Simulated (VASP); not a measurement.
# Mg108O107 (a cell with a defect) in VASP: a series of runs, part 2 of 3

VASP 6.6.1. The steps go on from the part before.

### 3 Single point, PBEsol

The input, INCAR:

```
PREC = Accurate
ENCUT = 520
EDIFF = 1E-6
ISMEAR = -1
SIGMA = 0.05
LREAL = Auto
LASPH = True
NELM = 100
ALGO = Normal
ISIF = 2
LWAVE = False
LCHARG = True
GGA = PS
LELF = True
LVHAR = True
NBANDS = 542
NELECT = 856.0
LUSENCCL = False
```

The input, KPOINTS:

```
Automatic mesh
0
Gamma
  1 1 1
```

The input, POSCAR:

```
Mg108O107
1.0
   12.6432110000      0.0000000000      0.0000000000
    0.0000000000     12.6432110000      0.0000000000
    0.0000000000      0.0000000000     12.6432110000
O Mg
107 108
Direct
    0.1667200000      0.9998460000      0.9997710000
    0.1668630000      0.9998450000      0.3333440000
    0.1668640000      0.9998460000      0.6661940000
    0.1668630000      0.3334210000      0.9997710000
    0.1674240000      0.3339880000      0.3339150000
    0.1674260000      0.3339900000      0.6656260000
[... 207 lines left out ...]
    0.6680040000      0.8354560000      0.4997700000
    0.6669470000      0.8333330000      0.8332650000
```

Potentials or basis: VASP PAW PBE potentials, release 64 (O, Mg).

Started as:

```
> cat potpaw_PBE.64/O/POTCAR potpaw_PBE.64/Mg/POTCAR > POTCAR
> mpirun -np 1 vasp_gam > vasp.out
```

OUTCAR:

```text
PREC = Accurate
   ENCUT = 520
   EDIFF = 1E-6
   ISMEAR = -1
   LREAL = Auto
   LASPH = True
   NELM = 100
   ISIF = 2
   GGA = PS
   NELECT = 856.0

 ion  position               nearest neighbor table
   1  0.167  1.000  1.000- 117 2.10 141 2.11 135 2.11 162 2.11 164 2.11 108 2.11
   2  0.167  1.000  0.333- 118 2.10 163 2.10 136 2.11 142 2.11 109 2.11 162 2.11
   3  0.167  1.000  0.666- 119 2.10 163 2.10 137 2.11 143 2.11 110 2.11 164 2.11
   4  0.167  0.333  1.000- 120 2.10 138 2.10 165 2.11 167 2.11 111 2.11 135 2.11
   5  0.167  0.334  0.334- 121 2.10 166 2.10 139 2.10 112 2.12 165 2.12 136 2.12
   6  0.167  0.334  0.666- 122 2.10 166 2.10 140 2.10 113 2.12 167 2.12 137 2.12
[... 303 lines left out ...]
 209  0.667  0.166  0.833- 101 2.10  75 2.11  46 2.11  93 2.11  78 2.12  48 2.12 146 2.97 176 2.97
                           185 2.98 155 2.98 182 2.98 153 2.98 129 2.98 128 2.98 126 2.98 131 2.98
 210  0.668  0.500  0.164-  49 2.08 102 2.08  79 2.10  76 2.10  94 2.13  50 2.19 148 2.88 156 2.95
                           132 2.96 129 2.96 186 2.97 183 2.97 147 2.97 157 3.00 133 3.00 130 3.00
 211  0.682  0.500  0.500- 103 1.96  77 2.07  51 2.07  50 2.07  80 2.07 187 2.88 158 2.88 157 2.88
                           184 2.88 133 2.99 130 2.99 131 2.99 134 2.99 149 3.25 178 3.25 175 3.25
 212  0.668  0.500  0.835-  49 2.08 104 2.08  78 2.10  81 2.10  95 2.13  51 2.19 149 2.88 156 2.95
                           129 2.96 132 2.96 188 2.97 185 2.97 147 2.97 158 3.00 134 3.00 131 3.00
 213  0.667  0.833  0.166- 105 2.10  73 2.11  52 2.11  96 2.11  53 2.12  79 2.12 151 2.97 177 2.97
                           160 2.98 186 2.98 159 2.98 180 2.98 127 2.98 132 2.98 126 2.98 133 2.98
 214  0.668  0.835  0.500-  74 2.08 106 2.08  54 2.10  53 2.10  97 2.13  80 2.19 178 2.88 181 2.95
                           128 2.96 127 2.96 160 2.97 161 2.97 172 2.97 187 3.00 134 3.00 133 3.00
 215  0.667  0.833  0.833- 107 2.10  52 2.11  75 2.11  98 2.11  81 2.12  54 2.12 179 2.97 152 2.97
                           188 2.98 161 2.98 159 2.98 182 2.98 128 2.98 132 2.98 126 2.98 134 2.98

  LATTYP: Found a simple cubic cell.
 ALAT       =    12.6432110000

  Lattice vectors:

 A1 = (  12.6432110000,   0.0000000000,   0.0000000000)
 A2 = (   0.0000000000,  12.6432110000,   0.0000000000)
 A3 = (   0.0000000000,   0.0000000000,  12.6432110000)

Analysis of symmetry for initial positions (statically):
[... 125 lines left out ...]
  energy-cutoff  :      520.00
  volume of cell :     2021.03
 maximum number of plane-waves:     27218
 NGX is ok and might be reduce to    96

 number of electron     855.9999768 magnetization

 Free energy of the ion-electron system (eV)
  ---------------------------------------------------
  ext. energy  EPLUGINS =         0.00000000
  ---------------------------------------------------
  free energy    TOTEN  =     -1350.15252633 eV

  energy without entropy =    -1350.15252633  energy(sigma->0) =    -1350.15252633

 E-fermi :   4.2746     XC(G=0): -11.2595

 val. band max:        3.0453678398   @ k =   0.0000   0.0000   0.0000
 cond. band min:       5.4556313558   @ k =   0.0000   0.0000   0.0000
 fundamental gap:      2.4102635160
 Fermi energy:         4.2745570359

 k-point     1 :       0.0000    0.0000    0.0000
  band No.  band energies     occupation
      1     -14.1791      2.00000
      2     -13.8167      2.00000
      3     -13.8166      2.00000
      4     -13.8166      2.00000
      5     -13.7972      2.00000
      6     -13.7972      2.00000
[... 432 lines left out ...]
    439      10.0437      0.00000
    440      10.4974      0.00000
 [bands above 440 left out]

------------------------ aborting loop because EDIFF is reached ----------------------------------------

  FORCE on cell =-STRESS in cart. coord.  units (eV):
  Direction    XX          YY          ZZ          XY          YZ          ZX
  --------------------------------------------------------------------------------------
  -------------------------------------------------------------------------------------
  Total      -17.0833119    -17.0889846    -17.1031552     -0.0075194     -0.0250037     -0.0108235
  in kB      -13.5428633    -13.5473604    -13.5585941     -0.0059610     -0.0198218     -0.0085804
  external PRESSURE =     -13.5496059 kB  Pullay stress =       0.0000000 kB

 VOLUME and BASIS-vectors are now :
 -----------------------------------------------------------------------------
  energy-cutoff  :      520.00
  volume of cell :     2021.03
      direct lattice vectors                 reciprocal lattice vectors
    12.643211000  0.000000000  0.000000000     0.079093831  0.000000000  0.000000000
     0.000000000 12.643211000  0.000000000     0.000000000  0.079093831  0.000000000
     0.000000000  0.000000000 12.643211000     0.000000000  0.000000000  0.079093831

 POSITION                                       TOTAL-FORCE (eV/Angst)
 -----------------------------------------------------------------------------------
      2.10788     12.64126     12.64032         0.001616      0.001064      0.000719
      2.10968     12.64125      4.21454        -0.002048      0.002214      0.000740
      2.10970     12.64126      8.42283         0.002436     -0.001871     -0.006398
      2.10968      4.21551     12.64032         0.001103      0.000586     -0.000812
      2.11678      4.22268      4.22176         0.010895      0.005210      0.003387
      2.11680      4.22271      8.41565         0.009587      0.003458     -0.003313
[... 207 lines left out ...]
      8.44572     10.56285      6.31870        -0.002584      0.005293      0.000425
      8.43235     10.53600     10.53515         0.000873      0.002726      0.002470
 -----------------------------------------------------------------------------------
    total drift:                               -0.058466     -0.090678     -0.140069

  FREE ENERGIE OF THE ION-ELECTRON SYSTEM (eV)
  ---------------------------------------------------
  free  energy   TOTEN  =     -1350.1525263275 eV

  energy  without entropy=    -1350.1525263272  energy(sigma->0) =    -1350.15252633
```

OSZICAR:

```text
N       E                     dE             d eps       ncg     rms          rms(c)
DAV:   1     0.867939832338E+04    0.86794E+04   -0.47246E+05  1092   0.154E+03
DAV:   2    -0.455342606569E+03   -0.91347E+04   -0.87648E+04  1568   0.360E+02
DAV:   3    -0.147805538463E+04   -0.10227E+04   -0.10156E+04  1264   0.128E+02
[... 10 lines left out ...]
DAV:  14    -0.135015258364E+04   -0.57673E-04   -0.23364E-03  1280   0.815E-02    0.355E-02
DAV:  15    -0.135015253208E+04    0.51562E-04   -0.23392E-04  1464   0.486E-02    0.231E-02
DAV:  16    -0.135015254219E+04   -0.10113E-04   -0.29064E-04  1280   0.325E-02    0.332E-02
DAV:  17    -0.135015252560E+04    0.16589E-04   -0.80673E-05  1320   0.171E-02    0.108E-02
DAV:  18    -0.135015252619E+04   -0.59522E-06   -0.13025E-05  1200   0.492E-03    0.585E-03
DAV:  19    -0.135015252633E+04   -0.13266E-06   -0.17526E-06   872   0.234E-03
   1 F= -.13501525E+04 E0= -.13501525E+04  d E =-.299544E-09
```

It took 6.1 min on 1 × NVIDIA H100 80GB with 1 thread of AMD EPYC 7R13 (Zen 3), shared host; peak memory 2.2 GiB.

Results:

```
Free energy   : -1350.1525 eV
Largest force : 0.013 eV/Å
```

Caveat: the k points lie up to 0.50 Å⁻¹ apart; the cell carries a net charge on a neutralising background, which shifts energy and pressure; the cell is charged against a uniform background, so pressure and absolute levels hang on convention; the PAW data sets were made with another functional, which shifts forces and pressure a little.

### 4 Single point, PBEsol, collinear spin

The input, INCAR:

```
PREC = Accurate
ENCUT = 520
EDIFF = 1E-6
ISMEAR = -1
SIGMA = 0.05
LREAL = Auto
LASPH = T
NELM = 150
ALGO = Normal
ISIF = 2
LWAVE = F
LCHARG = F
ISPIN = 2
MAGMOM = 0 0 0 0 0 0 0 0 0 0 0 0 0 0 0 0 0 0 0 0 0 0 0 0 0 0 0 0 0 0 0 0 0 0 0 0 0 0 0 0 0 0 0 0 0 0 0 0 0 0 0 0 0 0 0 0 0 0 0 0 0 0 0 0 0 0 0 0 0 0 0 0 0 0 0 0 0 0 0 0 0 0 0 0 0 0 0 0 0 0 0 0 0 0 0 0 0 0 0 0 0 0 0 0 0 0 0 0 0 0 0 0 0 0 0 0 0 0 0 0 0 0 0 0 0 0 0 0 0 0 0 0 0 0 0 0 0 0 0 0 0 0 0 0 0 0 0 0.167 0.167 0 0 0 0 0 0 0 0 0 0 0 0 0 0 0 0 0 0 0 0 0 0 0 0 0 0.167 0 0 0.167 0 0 0 0 0 0 0 0 0 0 0 0 0 0 0 0 0 0 0 0 0 0 0 0.167 0 0 0 0 0 0 0 0 0.167 0 0 0 0
LORBIT = 11
GGA = PS
NELECT = 857.0
NBANDS = 546
LUSENCCL = F
```

The input, KPOINTS:

```
regular mesh
0
Gamma
  1 1 1
```

The input, POSCAR:

```
Mg108O107
1.0
   12.6432110000      0.0000000000      0.0000000000
    0.0000000000     12.6432110000      0.0000000000
    0.0000000000      0.0000000000     12.6432110000
O Mg
107 108
Direct
    0.1666250000      0.9998510000      0.9997590000
    0.1667160000      0.9998220000      0.3332050000
    0.1667270000      0.9998520000      0.6663000000
    0.1667090000      0.3332890000      0.9997660000
    0.1669950000      0.3335810000      0.3335000000
    0.1669870000      0.3335980000      0.6660420000
[... 207 lines left out ...]
    0.6673830000      0.8343610000      0.4997980000
    0.6667880000      0.8332500000      0.8332620000
```

Potentials or basis: VASP PAW PBE potentials, release 64 (O, Mg).

Started as:

```
> cat potpaw_PBE.64/O/POTCAR potpaw_PBE.64/Mg/POTCAR > POTCAR
> mpirun -np 1 vasp_gam > vasp.out
```

OUTCAR:

```text
PREC = Accurate
   ENCUT = 520
   EDIFF = 1E-6
   ISMEAR = -1
   LREAL = Auto
   LASPH = T
   NELM = 150
   ISIF = 2
   ISPIN = 2
   LORBIT = 11
   GGA = PS
   NELECT = 857.0

 ion  position               nearest neighbor table
   1  0.167  1.000  1.000- 117 2.10 141 2.11 135 2.11 164 2.11 162 2.11 108 2.11
   2  0.167  1.000  0.333- 118 2.10 163 2.11 142 2.11 136 2.11 109 2.11 162 2.11
   3  0.167  1.000  0.666- 119 2.10 163 2.11 137 2.11 143 2.11 110 2.11 164 2.11
   4  0.167  0.333  1.000- 120 2.10 138 2.11 165 2.11 167 2.11 111 2.11 135 2.11
   5  0.167  0.334  0.334- 121 2.10 166 2.10 139 2.10 112 2.11 165 2.11 136 2.11
   6  0.167  0.334  0.666- 122 2.10 140 2.10 166 2.10 167 2.11 113 2.11 137 2.11
[... 303 lines left out ...]
 209  0.667  0.166  0.833- 101 2.10  75 2.11  46 2.11  93 2.11  78 2.11  48 2.11 176 2.98 146 2.98
                           185 2.98 126 2.98 155 2.98 128 2.98 153 2.98 182 2.98 129 2.98 131 2.98
 210  0.667  0.500  0.165-  49 2.09 102 2.09  79 2.10  76 2.10  94 2.12  50 2.15 148 2.93 156 2.96
                           132 2.97 129 2.97 186 2.98 183 2.98 147 2.98 157 2.99 133 2.99 130 2.99
 211  0.675  0.500  0.500- 103 2.02  77 2.09  51 2.09  50 2.09  80 2.09 158 2.93 187 2.93 157 2.93
                           184 2.93 134 2.98 130 2.98 131 2.98 133 2.98 149 3.12 148 3.13 175 3.13
 212  0.667  0.500  0.834-  49 2.09 104 2.09  78 2.10  81 2.10  95 2.12  51 2.15 149 2.93 156 2.97
                           129 2.97 132 2.97 188 2.98 185 2.98 147 2.98 158 2.99 134 2.99 131 2.99
 213  0.667  0.833  0.166- 105 2.10  73 2.11  52 2.11  96 2.11  53 2.11  79 2.11 151 2.98 177 2.98
                           127 2.98 160 2.98 126 2.98 180 2.98 159 2.98 186 2.98 132 2.98 133 2.98
 214  0.667  0.834  0.500-  74 2.09 106 2.09  54 2.10  53 2.10  97 2.12  80 2.15 178 2.93 181 2.96
                           128 2.97 127 2.97 161 2.98 160 2.98 172 2.98 187 2.99 134 2.99 133 2.99
 215  0.667  0.833  0.833- 107 2.10  52 2.11  75 2.11  98 2.11  81 2.11  54 2.11 179 2.98 152 2.98
                           188 2.98 159 2.98 161 2.98 128 2.98 126 2.98 132 2.98 182 2.98 134 2.98

  LATTYP: Found a simple cubic cell.
 ALAT       =    12.6432110000

  Lattice vectors:

 A1 = (  12.6432110000,   0.0000000000,   0.0000000000)
[... 597 lines left out ...]
  band No.  band energies     occupation
      1     -14.1553      1.00000
      2     -13.7882      1.00000
      3     -13.7880      1.00000
      4     -13.7878      1.00000
      5     -13.7870      1.00000
      6     -13.7868      1.00000
[... 432 lines left out ...]
    439      10.1221      0.00000
    440      10.5525      0.00000
 [bands above 440 left out]

------------------------ aborting loop because EDIFF is reached ----------------------------------------

  FORCE on cell =-STRESS in cart. coord.  units (eV):
  Direction    XX          YY          ZZ          XY          YZ          ZX
  --------------------------------------------------------------------------------------
  -------------------------------------------------------------------------------------
  Total      -11.6703458    -11.6889920    -11.7582659     -0.0232753     -0.0597343     -0.0342778
  in kB       -9.2517130     -9.2664948     -9.3214119     -0.0184516     -0.0473546     -0.0271738
  external PRESSURE =      -9.2798732 kB  Pullay stress =       0.0000000 kB

 VOLUME and BASIS-vectors are now :
 -----------------------------------------------------------------------------
  energy-cutoff  :      520.00
  volume of cell :     2021.03
      direct lattice vectors                 reciprocal lattice vectors
    12.643211000  0.000000000  0.000000000     0.079093831  0.000000000  0.000000000
     0.000000000 12.643211000  0.000000000     0.000000000  0.079093831  0.000000000
     0.000000000  0.000000000 12.643211000     0.000000000  0.000000000  0.079093831

 POSITION                                       TOTAL-FORCE (eV/Angst)
 -----------------------------------------------------------------------------------
      2.10668     12.64133     12.64016         0.003151      0.002100      0.000887
      2.10783     12.64096      4.21278        -0.001099      0.004644      0.004287
      2.10796     12.64134      8.42417        -0.000585     -0.004415     -0.003507
      2.10774      4.21384     12.64025        -0.000457      0.000051      0.003307
      2.11135      4.21753      4.21651        -0.000835     -0.001890     -0.000409
      2.11125      4.21775      8.42091        -0.001057     -0.004266     -0.004900
[... 207 lines left out ...]
      8.43786     10.54900      6.31905        -0.010306     -0.011017     -0.002834
      8.43034     10.53496     10.53511         0.000020      0.000835     -0.006017
 -----------------------------------------------------------------------------------
    total drift:                               -0.042087     -0.071031     -0.098103

  FREE ENERGIE OF THE ION-ELECTRON SYSTEM (eV)
  ---------------------------------------------------
  free  energy   TOTEN  =     -1345.0869767828 eV

  energy  without entropy=    -1345.0869736280  energy(sigma->0) =    -1345.08697521

 total charge

# of ion       s       p       d       tot
------------------------------------------
    1        1.537   3.539   0.000   5.076
    2        1.537   3.539   0.000   5.076
    3        1.537   3.539   0.000   5.076
    4        1.537   3.539   0.000   5.076
    5        1.537   3.538   0.000   5.075
    6        1.537   3.538   0.000   5.075
[... 207 lines left out ...]
  214        0.149   0.180   0.079   0.409
  215        0.149   0.180   0.079   0.408
--------------------------------------------------
tot        180.650 398.115   8.542 587.307

 magnetization (x)

# of ion       s       p       d       tot
------------------------------------------
    1        0.000  -0.000   0.000   0.000
    2        0.000   0.000   0.000   0.000
    3        0.000   0.000   0.000   0.000
    4        0.000   0.000   0.000   0.000
    5        0.000   0.000   0.000   0.000
    6        0.000   0.000   0.000   0.000
[... 207 lines left out ...]
  214        0.000   0.000   0.000   0.000
  215        0.000  -0.000  -0.000   0.000
--------------------------------------------------
tot          0.060   0.215   0.021   0.296
```

OSZICAR:

```text
N       E                     dE             d eps       ncg     rms          rms(c)
DAV:   1     0.867236812934E+04    0.86724E+04   -0.47274E+05  2200   0.154E+03
DAV:   2    -0.440645423939E+03   -0.91130E+04   -0.87266E+04  3120   0.359E+02
DAV:   3    -0.147153273561E+04   -0.10309E+04   -0.10237E+04  2472   0.128E+02
DAV:   4    -0.149370495326E+04   -0.22172E+02   -0.22102E+02  2576   0.194E+01
DAV:   5    -0.149393616049E+04   -0.23121E+00   -0.23095E+00  2560   0.202E+00    0.689E+01
DAV:   6    -0.134852583103E+04    0.14541E+03   -0.71335E+02  2464   0.324E+01    0.229E+01
DAV:   7    -0.134671016393E+04    0.18157E+01   -0.10888E+01  2424   0.480E+00    0.142E+01
DAV:   8    -0.134513052006E+04    0.15796E+01   -0.28351E+00  2568   0.385E+00    0.190E+00
DAV:   9    -0.134508403763E+04    0.46482E-01   -0.25348E-01  2544   0.710E-01    0.817E-01
DAV:  10    -0.134508522360E+04   -0.11860E-02   -0.46528E-02  2520   0.316E-01    0.385E-01
DAV:  11    -0.134508796166E+04   -0.27381E-02   -0.61984E-03  2544   0.119E-01    0.249E-01
DAV:  12    -0.134508696812E+04    0.99354E-03   -0.35242E-03  3096   0.134E-01    0.946E-02
DAV:  13    -0.134508699771E+04   -0.29583E-04   -0.12035E-03  2464   0.532E-02    0.305E-02
DAV:  14    -0.134508698478E+04    0.12932E-04   -0.58057E-05  2568   0.116E-02    0.122E-02
DAV:  15    -0.134508697886E+04    0.59155E-05   -0.14686E-05  2528   0.850E-03    0.512E-03
DAV:  16    -0.134508697733E+04    0.15284E-05   -0.43552E-06  2312   0.540E-03    0.360E-03
DAV:  17    -0.134508697678E+04    0.54871E-06   -0.24616E-06  1856   0.332E-03
   1 F= -.13450870E+04 E0= -.13450870E+04  d E =-.315478E-05  mag=     1.0000
```

Wall time 12 min (1 × NVIDIA H100 80GB with 1 thread of AMD EPYC 7R13 (Zen 3), shared host); peak memory 2.7 GiB.

What came out:

```
Free energy                                           : -1345.0870 eV
Largest force                                         : 0.040 eV/Å
Net moment                                            : 1.00 μB per cell
Valence electrons inside the program's atomic spheres : O 5.08, 5.07 (each value once); Mg 0.41, 0.42 (each value once)
```

Levels at points of the mesh, in eV from the Fermi level:
Spin up:
| k point | band 426 | band 427 | band 428 | band 429 | band 430 | band 431 | band 432 | band 433 |
| --- | --- | --- | --- | --- | --- | --- | --- | --- |
| (0.00, 0.00, 0.00) | -2.53 | -2.53 | -2.53 | -0.65 | 2.23 | 3.56 | 3.56 | 3.57 |
Spin down:
| k point | band 425 | band 426 | band 427 | band 428 | band 429 | band 430 | band 431 | band 432 |
| --- | --- | --- | --- | --- | --- | --- | --- | --- |
| (0.00, 0.00, 0.00) | -2.83 | -2.53 | -2.53 | -2.53 | 0.65 | 2.30 | 3.81 | 3.81 |

Caveat: the k points lie up to 0.50 Å⁻¹ apart; the cell carries a net charge on a neutralising background, which shifts energy and pressure; the cell is charged against a uniform background, so pressure and absolute levels hang on convention; the PAW data sets were made with another functional, which shifts forces and pressure a little.

[end of part 2 of 3]
